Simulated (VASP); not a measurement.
# TeW (P4/nmm) in VASP: a series of runs, part 2 of 2

VASP 6.6.1. Earlier steps stand in the parts before.

### 3 Relaxation of cell and atoms, PBE

Contents of INCAR:

```
PREC     = Accurate       # precision mode
ENCUT    = 500            # plane-wave cutoff, eV
EDIFF    = 1E-7           # SCF threshold, eV
ISMEAR   = 0              # smearing method
SIGMA    = 0.1            # smearing width, eV
LREAL    = F              # projectors in reciprocal space
LASPH    = T              # aspherical terms in the spheres
NELM     = 120            # most SCF steps
ALGO     = Normal         # electronic algorithm
ISIF     = 3              # what is computed and relaxed
LWAVE    = F              # write WAVECAR
LCHARG   = F              # write CHGCAR
GGA      = PE             # functional
IBRION   = 2              # ionic algorithm
NSW      = 100            # ionic steps
EDIFFG   = -0.01          # ionic threshold
GGA_COMPAT= F            
NELMIN   = 4
```

Contents of KPOINTS:

```
regular mesh
0
Gamma
  10 10 6
```

Contents of POSCAR:

```
TeW
1.0
    3.9075583076      0.0000000000      0.0000000000
    0.0000000000      3.9075583076      0.0000000000
    0.0000000000      0.0000000000      7.1415001212
Te W
2 2
Direct
    0.5000000000      0.0000000000      0.7260025589
    0.0000000000      0.5000000000      0.2739974411
    0.5000000000      0.5000000000      0.0000000000
    0.0000000000      0.0000000000      0.0000000000
```

Potentials or basis: VASP PAW PBE potentials, release 64 (Te, W_sv).

On the command line:

```sh
cat potpaw_PBE.64/Te/POTCAR potpaw_PBE.64/W_sv/POTCAR > POTCAR
mpirun -np 1 vasp_std > vasp.out
```

OUTCAR:

```text
PREC = Accurate
   ENCUT = 500
   EDIFF = 1E-7
   ISMEAR = 0
   LREAL = F
   LASPH = T
   NELM = 120
   ISIF = 3
   GGA = PE
   IBRION = 2
   NSW = 100
   EDIFFG = -0.01
   NELMIN = 4

 ion  position               nearest neighbor table
   1  0.500  0.000  0.726-   3 2.77   4 2.77   3 2.77   4 2.77
   2  0.000  0.500  0.274-   3 2.77   4 2.77   4 2.77   3 2.77
   3  0.500  0.500  0.000-   4 2.76   4 2.76   4 2.76   4 2.76   2 2.77   2 2.77   1 2.77   1 2.77

   4  0.000  0.000  0.000-   3 2.76   3 2.76   3 2.76   3 2.76   2 2.77   1 2.77   1 2.77   2 2.77

  LATTYP: Found a simple tetragonal cell.
 ALAT       =     3.9075583076
 C/A-ratio  =     1.8276119149

  Lattice vectors:

 A1 = (   3.9075583076,   0.0000000000,   0.0000000000)
 A2 = (   0.0000000000,   3.9075583076,   0.0000000000)
 A3 = (   0.0000000000,   0.0000000000,   7.1415001212)

Analysis of symmetry for initial positions (statically):
=====================================================================
 Subroutine PRICEL returns:
 Original cell was already a primitive cell.

 Routine SETGRP: Setting up the symmetry group for a
 simple tetragonal supercell.

 Subroutine GETGRP returns: Found 16 space group operations
 (whereof  8 operations were pure point group operations)
[... 180 lines left out ...]
  in kB        0.7190962      0.7190962      7.3969923      0.0000000      0.0000000      0.0000000
  external PRESSURE =       2.9450615 kB  Pullay stress =       0.0000000 kB
[... 95 lines left out ...]
  FREE ENERGIE OF THE ION-ELECTRON SYSTEM (eV)
  ---------------------------------------------------
  free  energy   TOTEN  =       -31.1310797702 eV

  energy  without entropy=      -31.1179400764  energy(sigma->0) =      -31.12450992

[... ionic steps 4 to 16 ...]

--------------------------------------- Ionic step       17  -------------------------------------------

 number of electron      40.0000001 magnetization

------------------------ aborting loop because EDIFF is reached ----------------------------------------
[... 71 lines left out ...]
--------------------------------------- Ionic step       19  -------------------------------------------

 number of electron      40.0000001 magnetization

 Free energy of the ion-electron system (eV)
  ---------------------------------------------------
  ext. energy  EPLUGINS =         0.00000000
  ---------------------------------------------------
  free energy    TOTEN  =       -31.13379844 eV

  energy without entropy =      -31.12054548  energy(sigma->0) =      -31.12717196

 E-fermi :   7.0635     XC(G=0):  -9.7467

 val. band max:        7.0549888525   @ k =   0.4000   0.0000   0.5000
 cond. band min:       7.0635187663   @ k =   0.2000   0.1000   0.3333
 fundamental gap:      0.0085299139
 Fermi energy:         7.0635158226

 k-point     1 :       0.0000    0.0000    0.0000
  band No.  band energies     occupation
      1     -67.5841      2.00000
      2     -67.4773      2.00000
      3     -32.1068      2.00000
      4     -32.1068      2.00000
      5     -31.9005      2.00000
      6     -31.7049      2.00000
[... 637 lines left out ...]
     23       8.9080      0.00000
     24       9.1149      0.00000

 [... further k-points ...]
[... 5 lines left out ...]
  --------------------------------------------------------------------------------------
  -------------------------------------------------------------------------------------
  Total       -0.0326663     -0.0326663      0.0101540      0.0000000      0.0000000     -0.0000000
  in kB       -0.4664872     -0.4664872      0.1450022      0.0000000      0.0000000     -0.0000000
  external PRESSURE =      -0.2626574 kB  Pullay stress =       0.0000000 kB
[... 19 lines left out ...]
  FREE ENERGIE OF THE ION-ELECTRON SYSTEM (eV)
  ---------------------------------------------------
  free  energy   TOTEN  =       -31.1337984373 eV

  energy  without entropy=      -31.1205454789  energy(sigma->0) =      -31.12717196

 reached required accuracy - stopping structural energy minimisation
```

It took 41 min on 1 thread of Oxide Virtual Turin-like, shared host; peak memory 0.3 GiB.

What came out:

```
Free energy                           : -31.1338 eV
Relaxed volume                        : 28.05 Å³/atom
Relaxed cell                          : a = 3.905 Å, b = 3.905 Å, c = 7.359 Å, α = 90.00°, β = 90.00°, γ = 90.00°
Space group after relaxing (to 0.1 Å) : P4/nmm (No. 129)
Energy gained by relaxing             : 0.9 meV/atom
Ionic steps                           : 19
Pressure after relaxing               : 0.0 GPa
Largest force after relaxing          : 0.005 eV/Å
Band gap on the k mesh                : zero (bands 20 and 21 overlap by 0.42 eV)
```

Forces on the atoms (eV/Å):
```
Te   0.000  0.000  0.005
Te   0.000  0.000 -0.005
W    0.000  0.000  0.000
W    0.000  0.000  0.000
```

Step by step:
```csv
step,energy change (eV),largest force (eV/Å),pressure (GPa),volume (Å³)
1,0.0000,0.0827,0.29,109.04
2,0.0005,0.1613,-0.65,109.84
3,-0.0008,0.0246,-0.12,109.39
4,-0.0011,0.0339,0.10,109.22
5,-0.0011,0.0321,0.05,109.26
6,-0.0012,0.0344,0.04,109.35
7,-0.0015,0.0410,0.01,109.61
8,-0.0021,0.0528,-0.06,110.13
9,-0.0027,0.0765,-0.18,111.18
10,-0.0028,0.0700,-0.15,111.20
11,-0.0030,0.0496,-0.07,111.27
12,-0.0032,0.0097,0.10,111.39
13,-0.0032,0.0032,0.15,111.43
14,-0.0033,0.0072,0.14,111.55
15,-0.0034,0.0192,0.09,111.89
16,-0.0035,0.0239,0.07,112.03
17,-0.0035,0.0060,-0.01,112.14
18,-0.0035,0.0027,-0.05,112.20
19,-0.0035,0.0055,-0.03,112.19
```

Final structure:
```cif
data_structure
_symmetry_space_group_name_H-M 'P 1'
_symmetry_Int_Tables_number 1
_cell_length_a 3.9046
_cell_length_b 3.9046
_cell_length_c 7.3589
_cell_angle_alpha 90.000
_cell_angle_beta 90.000
_cell_angle_gamma 90.000
_cell_volume 112.19
loop_
_atom_site_label
_atom_site_type_symbol
_atom_site_fract_x
_atom_site_fract_y
_atom_site_fract_z
_atom_site_occupancy
Te1 Te 0.50000 0.00000 0.73299 1
Te2 Te 0.00000 0.50000 0.26700 1
W1 W 0.50000 0.50000 0.00000 1
W2 W 0.00000 0.00000 0.00000 1
```

Levels at points of the mesh, in eV from the Fermi level:
```csv
k point,band 16,band 17,band 18,band 19,band 20,band 21,band 22,band 23,band 24
"(0.00, 0.00, 0.00)",-2.64,-2.40,-2.40,-1.24,-0.83,1.26,1.50,1.50,2.20
"(0.50, 0.00, 0.00)",-3.32,-1.82,-1.82,-1.30,-1.30,-0.23,-0.23,0.41,0.41
"(0.50, 0.50, 0.00)",-3.91,-3.27,-3.27,-1.83,-1.83,0.21,0.21,1.63,1.63
"(0.00, 0.00, 0.50)",-2.37,-2.21,-2.21,-1.83,-0.80,1.59,1.59,1.67,1.67
"(0.50, 0.00, 0.50)",-3.32,-2.01,-2.01,-1.31,-1.31,-0.23,-0.23,0.92,0.92
"(0.50, 0.50, 0.50)",-4.27,-3.16,-3.16,-2.04,-2.04,0.15,0.15,1.63,1.63
```

Caveat: spin-orbit coupling is left out, which moves the levels of the heavy elements; this functional lacks dispersion, which binds layers or chains, so the pressure and a relaxed spacing across them are unreliable.
